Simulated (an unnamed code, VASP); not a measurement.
**Two plane-wave programs on F**

File INCAR:

```
SYSTEM = F
PREC = Accurate
ENCUT = 520
EDIFF = 1E-6
ISMEAR = -1
SIGMA = 0.05
LREAL = .False.
LASPH = .True.
NELM = 100
ALGO = Normal
ISIF = 2
LWAVE = .False.
LCHARG = .True.
LELF = .True.
LVHAR = .True.
NBANDS = 22
```

KPOINTS

```
regular mesh
0
Gamma
  11 11 5
  0 0 0
```

The input POSCAR:

```
F
1.0
    2.5354453818     -1.5836758384      0.2603605595
    2.5354453818      1.5836758384      0.2603605595
   -0.7412259833      0.0000000000      6.3093325710
F
4
Direct
    0.8967117595      0.6044793703      0.1022110163
    0.3955206297      0.1032882405      0.3977889837
    0.1032882405      0.3955206297      0.8977889837
    0.6044793703      0.8967117595      0.6022110163
```

Input for the unnamed code:

```yaml
crystal:
  lattice:
    - [2.5354453818, -1.5836758384, 0.2603605595]
    - [2.5354453818, 1.5836758384, 0.2603605595]
    - [-0.7412259833, 0.0, 6.309332571]
  atoms:
    - { symbol: F, position: [0.8967117595, 0.6044793703, 0.1022110163] }
    - { symbol: F, position: [0.3955206297, 0.1032882405, 0.3977889837] }
    - { symbol: F, position: [0.1032882405, 0.3955206297, 0.8977889837] }
    - { symbol: F, position: [0.6044793703, 0.8967117595, 0.6022110163] }
hamiltonian:
  xc: lda
  pseudopotentials:
    kind: paw
    paw:
      F: "pseudopotentials/F.paw"
basis:
  ecutwfc: 420
  fft_grid_basis: typed
kpoints:
  mp_grid: { grid: [11, 11, 5], shift: [0, 0, 0] }
magnetization:
  spin_polarized: false
scf:
  occupations: { method: fermi_dirac, width: 0.05 }
output:
  stress: true
```

Alike in both runs: task single point; functional LDA; k mesh 11 × 11 × 5; occupations fermi-dirac, width 0.05 eV; no spin polarisation.

```csv
,VASP,unnamed code
version,VASP 6.6.1,unnamed code
potentials or method,"VASP PAW LDA potentials, release 64 (F), cutoff 520 eV","plane waves (420 eV) with PAW, scalar-relativistic"
valence electrons in the cell,28,28
```

|  | VASP | unnamed code | unnamed code less VASP |
| --- | --- | --- | --- |
| pressure (GPa) | -6.1 | -6.7 | -0.63 |
| traceless stress, the component that is largest in VASP (GPa) | -5.71 | -7.50 | -1.792 |

LDA's correlation is that of Perdew and Zunger in VASP and of Perdew and Wang (1992) in the unnamed code.
